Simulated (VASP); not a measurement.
Wanted: the native input for a VASP 6.6.1 run.

```yaml
Task: relaxation of the atoms
Functional: r2SCAN
Potentials_or_basis: VASP PAW PBE potentials, release 64 (N)
Cutoff: 520 eV
k_mesh: 1 × 1 × 1
Occupations: gaussian, width 0.01 eV
Spin: no spin polarisation
Dipole_correction: no
Further_INCAR_settings: ALGO = Normal; EDIFF = 1e-07; IBRION = 2; EDIFFG = -0.01; NSW = 80
```

The system is N2, in a box.

```
CELL_PARAMETERS angstrom
12.00000 0.00000 0.00000
0.00000 12.50000 0.00000
0.00000 0.00000 13.00000
ATOMIC_POSITIONS crystal
N 0.45000 0.47000 0.45731
N 0.45000 0.47000 0.54269
```

These files were run (other wordings do the same):

POSCAR

```
N
1.0
   12.0000000000      0.0000000000      0.0000000000
    0.0000000000     12.5000000000      0.0000000000
    0.0000000000      0.0000000000     13.0000000000
N
2
Direct
    0.4500000000      0.4700000000      0.4573076923
    0.4500000000      0.4700000000      0.5426923077
```

INCAR.step1

```
PREC     = Accurate       # precision mode
ENCUT    = 520            # plane-wave cutoff, eV
ISMEAR   = 0              # smearing method
SIGMA    = 0.01           # smearing width, eV
LREAL    = F              # projectors in reciprocal space
LASPH    = T              # aspherical terms in the spheres
NELM     = 80             # most SCF steps
GGA      = PE             # functional
ALGO     = Normal         # electronic algorithm
EDIFF    = 1E-4           # SCF threshold, eV
LWAVE    = T              # write WAVECAR
LCHARG   = F              # write CHGCAR
```

INCAR.step2

```
PREC     = Accurate       # precision mode
ENCUT    = 520            # plane-wave cutoff, eV
EDIFF    = 1E-7           # SCF threshold, eV
ISMEAR   = 0              # smearing method
SIGMA    = 0.01           # smearing width, eV
LREAL    = F              # projectors in reciprocal space
LASPH    = T              # aspherical terms in the spheres
NELM     = 80             # most SCF steps
ALGO     = Normal         # electronic algorithm
ISIF     = 2              # what is computed and relaxed
LWAVE    = F              # write WAVECAR
LCHARG   = F              # write CHGCAR
METAGGA  = R2SCAN         # meta-GGA
LMIXTAU  = T            
IBRION   = 2              # ionic algorithm
NSW      = 80             # ionic steps
EDIFFG   = -0.01          # ionic threshold
ISTART   = 1
```

KPOINTS

```
regular mesh
0
Gamma
  1 1 1
```

Potentials or basis: VASP PAW PBE potentials, release 64 (N).

Command:

```bash
$ cat potpaw_PBE.64/N/POTCAR > POTCAR
$ cp INCAR.step1 INCAR
$ mpirun -np 1 vasp_gam > vasp.out
$ cp INCAR.step2 INCAR
$ mpirun -np 1 vasp_gam > vasp.out
```

It gave:

```
Energy gained by relaxing       : 0.4 meV/atom
Ionic steps                     : 3
Largest force after relaxing    : 0.004 eV/Å
Gap between the frontier levels : 8.91 eV
```

Caveat: the standard files for N, O and F lose accuracy on very short bonds; the PAW data sets were made with another functional, which shifts forces and pressure a little.

It took 54 min on 1 thread of Oxide Virtual Turin-like Processor, with other jobs on the host, peak memory 1.9 GiB.
